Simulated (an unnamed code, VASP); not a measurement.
# Two plane-wave programs on I

The input INCAR:

```
SYSTEM = I
PREC = Accurate
ENCUT = 500
EDIFF = 1E-7
ISMEAR = 0
SIGMA = 0.1
LREAL = .False.
LASPH = .True.
NELM = 120
ALGO = Normal
ISIF = 3
LWAVE = .False.
LCHARG = .False.
GGA = PE
IBRION = 2
NSW = 100
EDIFFG = -0.01
GGA_COMPAT = .False.
NELMIN = 4
```

The input KPOINTS:

```
Automatic mesh
0
Gamma
  18 14 12
  0 0 0
```

Contents of POSCAR:

```
I
1.0
    2.9545295687      0.0000000000      0.0000000000
    0.0000000000      3.8649144447      0.0000000000
    0.0000000000      0.0000000000      4.7897404829
I
1
Direct
    0.0000000000      0.0000000000      0.0000000000
```

Input for the unnamed code:

```yaml
crystal:
  lattice:
    - [2.9545295687, 0.0, 0.0]
    - [0.0, 3.8649144447, 0.0]
    - [0.0, 0.0, 4.7897404829]
  atoms:
    - { symbol: I, position: [0.0, 0.0, 0.0] }
basis:
  ecutwfc: 420
kpoints:
  mp_grid: { grid: [18, 14, 12] }
hamiltonian:
  xc: pbe
scf:
  occupations: { method: gaussian, width: 0.1 }
output:
  forces: true
  stress: true
  eigenvalues: true
  write_density: true
  write_potential: true
  elf: true
  volumetric_format: npy
relax:
  adjacent_minimum: "off"
  f_tol: 0.01
  max_steps: 80
  cell: { stress_tol: 0.05 }
```

Alike in both runs: task relaxation of cell and atoms; functional PBE; k mesh 18 × 14 × 12; occupations gaussian, width 0.1 eV; no spin polarisation.

|  | VASP | unnamed code |
| --- | --- | --- |
| version | VASP 6.6.1 | unnamed code |
| potentials or method | VASP PAW PBE potentials, release 64 (I) | scalar-relativistic, plane waves, PAW |
| plane-wave cutoff (eV) | 500 | 420 |
| valence electrons in the cell | 7 | 17 |

|  | VASP | unnamed code | unnamed code less VASP |
| --- | --- | --- | --- |
| gap on the k mesh at the Fermi level, each at its own relaxed structure (eV) | none | none | - |
| relaxed volume (Å³/atom) | 55.79 | 55.75 | -0.046 |
| relaxed length of the cell vector where the two differ most in proportion (Å) | 3.928 | 3.923 | -0.0053 |

A gap of «none» marks a metal or a gap that the smearing closes. VASP's potentials hold 7 valence electrons a cell and the unnamed code's 17, so a difference there can come from the potentials and not from the codes.

Spin-orbit coupling is off throughout.

Run times:

- unnamed code: 181 s of wall time on 1 thread of an Intel Xeon at 2.5 GHz (Skylake/Cascade Lake), started by `dft run input.yaml --threads 1 --pin off --max-ram 2560MiB --backend cpu --events-out ev --progress --plain --runs-dir out`.

Each run was timed once on a shared host, so it is rough. The unnamed code's time covers its whole relaxation, of 4 steps. The unnamed code was a development build. These times show the scale of the cost.
